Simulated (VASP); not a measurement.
A run of VASP 6.6.1 is set up as follows.

INCAR

```
SYSTEM = MgS
PREC = Accurate
ENCUT = 600
EDIFF = 1E-6
ISMEAR = 0
SIGMA = 0.02
LREAL = .False.
LASPH = .True.
NELM = 120
ALGO = Normal
ISIF = 2
LWAVE = .False.
LCHARG = .True.
GGA = PS
LELF = .True.
LVHAR = .True.
NBANDS = 11
GGA_COMPAT = .False.
```

The input KPOINTS:

```
Automatic mesh
0
Gamma
  6 6 6
  0 0 0
```

The input POSCAR:

```
MgS
1.0
   -0.0209863181      2.5757911003      2.5757911003
    2.5757911003     -0.0209863181      2.5757911003
    2.5757911003      2.5757911003     -0.0209863181
Mg S
1 1
Direct
    0.0000000000      0.0000000000      0.0000000000
    0.5000000000      0.5000000000      0.5000000000
```

Potentials or basis: VASP PAW PBE potentials, release 64 (Mg, S).

Run with:

```sh
$ cat potpaw_PBE.64/Mg/POTCAR potpaw_PBE.64/S/POTCAR > POTCAR
$ mpirun -np 1 vasp_std > vasp.out
```

Problem. What does it give for the pressure?

Solution. 0.3 GPa.

Problem. Estimate the band gap on the k mesh.

Solution. 2.66 eV (least direct gap 3.65 eV).

Stress tensor (GPa, compression positive):
```
0.28 0.44 0.44
0.44 0.28 0.44
0.44 0.44 0.28
```

Caveat: the cell differs from its parent crystal (strained cell); the PAW data sets were made with another functional, which shifts forces and pressure a little. A k mesh can miss the band edges.

The PBEsol single point behind this (2 atoms in its input) took 9.5 s of wall time on one MPI rank of Intel Xeon (Emerald Rapids). The host was shared with other jobs, which can slow a run.
